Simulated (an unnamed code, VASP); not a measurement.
# ZrBeF4 in VASP and in the unnamed code

```
Zr Be F
1.0
     0.00000    3.40209    3.40209
     3.40209    0.00000    3.40209
     3.40209    3.40209    0.00000
Zr Be F
1 1 4
Direct
  0.00000 0.00000 0.00000
  0.75000 0.75000 0.75000
  0.87500 0.37500 0.37500
  0.37500 0.37500 0.37500
  0.37500 0.87500 0.37500
  0.37500 0.37500 0.87500
```

Change from the starting cell: species swapped into the CaSmAl4 type (F-43m, No. 216).

Alike in both runs: task relaxation of cell and atoms; functional PBE; k mesh 4 × 4 × 4; occupations gaussian, width 0.1 eV; no spin polarisation.

|  | VASP | unnamed code |
| --- | --- | --- |
| version | VASP 6.6.1 | unnamed code |
| potentials or method | VASP PAW PBE potentials, release 64 (Zr_sv, Be, F), cutoff 600 eV | scalar-relativistic, plane waves, PAW |
| valence electrons in the cell | 42 | 42 |

VASP gave:

| Quantity | Value |
| --- | --- |
| gap on the k mesh at the Fermi level, each at its own relaxed structure (eV) | 0.23 |
| relaxed volume (Å³/atom) | 10.88 |
| relaxed cell length with the largest relative difference (Å) | 4.519 |

Estimate the unnamed code's values.

gap on the k mesh at the Fermi level, each at its own relaxed structure (eV): 0.24; relaxed volume (Å³/atom): 10.93; relaxed cell length with the largest relative difference (Å): 4.526.

Noted on VASP's run: the volume moved by over 15 %.

Cost of the runs:

- unnamed code: 6.7 s of wall time on 1 thread of an Intel Xeon 6975P-C (Granite Rapids), started by `dft run input.yaml --threads 1 --pin off --max-ram 2048MiB --backend cpu --events-out ev --progress --plain --runs-dir out`.

Each run was timed once on a host shared with other jobs, which can slow it. The unnamed code's time covers its whole relaxation, of 7 steps. The unnamed code was a development build. These times show the scale of the cost.
